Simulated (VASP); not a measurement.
The system is Cr.

```
Cr
1.0
    -1.41496    1.41496    1.41496
     1.41496   -1.41496    1.41496
     1.41496    1.41496   -1.41496
Cr
1
Direct
  0.00000 0.00000 0.00000
```

Base run:

- Program: VASP 6.6.1
- Functional: r2SCAN
- Potentials or basis: VASP PAW PBE potentials, release 64 (Cr_pv)
- Cutoff: 550 eV
- k mesh: 15 × 15 × 15
- Occupations: fermi-dirac, width 0.6 eV
- Spin: no spin polarisation

Its results: band gap on the k mesh zero (band 6 reaches 13.86 eV, above the bottom of band 7 at 10.42 eV); pressure 13.0 GPa.

Problem. The run is repeated on the same cell with these changes: occupations from fermi-dirac, width 0.6 eV to methfessel-paxton, width 1 eV. What comes out?

Solution. Band gap on the k mesh zero (band 6 reaches 13.60 eV, above the bottom of band 7 at 10.19 eV); pressure -1.7 GPa.

Caveats: the PAW data sets were made with another functional, which shifts forces and pressure a little; the run has no spin polarisation.

Cost: of two timed runs behind this (r2SCAN single point), the shorter took 24 s of wall time and the longer 27 s, on one MPI rank of Intel Xeon 6975P-C (Granite Rapids). Launch command: `mpirun -np 1 vasp_std > vasp.out`. The hosts were shared, so the times are rough.
